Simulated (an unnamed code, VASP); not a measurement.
Te: VASP beside the unnamed code

```
CELL_PARAMETERS angstrom
4.74740 0.00000 0.00000
-2.37370 4.11137 0.00000
0.00000 0.00000 5.89673
ATOMIC_POSITIONS crystal
Te 0.25177 0.00000 0.33333
Te 0.00000 0.25177 0.66667
Te 0.74823 0.74823 0.00000
```

Alike in both runs: task single point; functional revPBE; k mesh 7 × 7 × 5; occupations fermi-dirac, width 0.05 eV; no spin polarisation.

|  | VASP | unnamed code |
| --- | --- | --- |
| version | VASP 6.6.1 | unnamed code |
| potentials or method | VASP PAW PBE potentials, release 64 (Te) | plane waves (420 eV) with PAW, scalar-relativistic |
| plane-wave cutoff (eV) | 520 | 420 |
| valence electrons in the cell | 18 | 48 |

|  | VASP | unnamed code | unnamed code less VASP |
| --- | --- | --- | --- |
| pressure (GPa) | 0.0 | 0.0 | +0.01 |
| traceless stress, the component that is largest in VASP (GPa) | 0.05 | 0.05 | +0.002 |

VASP's potentials were made for PBE, not for revPBE. VASP's potentials hold 18 valence electrons a cell and the unnamed code's 48, so a difference there can come from the potentials and not from the codes.

Spin-orbit coupling is off throughout.
